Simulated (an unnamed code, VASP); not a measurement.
**AlP in VASP and in the unnamed code**

File POSCAR:

```
AlP
1.0
    0.0000000000      2.7392572066      2.8214349228
    2.7392572066      0.0000000000      2.8214349228
    2.7392572066      2.7392572066      0.0000000000
Al P
1 1
Direct
    0.0000000000      0.0000000000      0.0000000000
    0.2500000000      0.2500000000      0.2500000000
```

INCAR.step1

```
PREC = Accurate ; ENCUT = 400
EDIFF = 1E-5 ; ISMEAR = 0
SIGMA = 0.01 ; LREAL = F
LASPH = T ; NELM = 120
ALGO = Normal ; ISIF = 2
LWAVE = T ; LCHARG = F
GGA = PE ; NBANDS = 11
GGA_COMPAT = F
```

Contents of INCAR.step2:

```
PREC = Accurate ; ENCUT = 400
EDIFF = 1E-6 ; ISMEAR = 0
SIGMA = 0.01 ; LREAL = F
LASPH = T ; NELM = 120
ALGO = Normal ; ISIF = 2
LWAVE = F ; LCHARG = F
GGA = PE ; LHFCALC = T
HFSCREEN = 0.2079 ; PRECFOCK = Normal
ISTART = 1 ; NBANDS = 11
GGA_COMPAT = F
```

The input KPOINTS:

```
regular mesh
0
Gamma
  6 6 6
```

Input for the unnamed code:

```yaml
crystal:
  lattice:
    - [0.0, 2.7392572066, 2.8214349228]
    - [2.7392572066, 0.0, 2.8214349228]
    - [2.7392572066, 2.7392572066, 0.0]
  atoms:
    - { symbol: Al, position: [0.0, 0.0, 0.0] }
    - { symbol: P, position: [0.25, 0.25, 0.25] }
kpoints:
  mp_grid: { grid: [6, 6, 6] }
  band_path:
    path:
      - [0.0, 0.0, 0.0]
      - [-0.5, -0.5, 0.0]
      - [-0.375, -0.375, 0.25]
      - [-0.375, 0.0, 0.375]
      - [0.0, 0.0, 0.5]
      - [-0.5, -0.25, 0.25]
      - [0.0, 0.5, 0.5]
    npoints: 1
hamiltonian:
  xc: hse06
scf:
  occupations: { method: fixed }
  n_extra_bands: 4
output:
  forces: true
  stress: true
  eigenvalues: true
```

Change from the starting cell: uniaxial_z strain +3.0%.

Alike in both runs: task single point; functional HSE06; k mesh 6 × 6 × 6; no spin polarisation.

|  | VASP | unnamed code |
| --- | --- | --- |
| version | VASP 6.6.1 | unnamed code |
| potentials or method | VASP PAW PBE potentials, release 64 (Al, P) | plane waves, PAW |
| plane-wave cutoff (eV) | 400 | 420 |
| occupations | gaussian, width 0.01 eV | fixed |
| valence electrons in the cell | 8 | 8 |

VASP gave:

```
gap on the k mesh at the Fermi level (eV)                     : 2.24
pressure (GPa)                                                : -2.9
traceless stress, the component that is largest in VASP (GPa) : -1.50
```

**Question.** Estimate the unnamed code's values.

**Answer.** gap on the k mesh at the Fermi level (eV): 2.24; pressure (GPa): -2.7; traceless stress, the component that is largest in VASP (GPa): -1.49.

The unnamed code's warnings: stress exchange threshold loose, stress scf threshold loose.

Run times:

- unnamed code: 16 s of wall time on 1 NVIDIA H100 GPU, with 2 threads of an AMD EPYC 7R13 (Zen 3).

Each time is that of a single run on a host shared with other jobs, which can slow it. A run may also have computed things that aren't shown. The unnamed code was a development build.
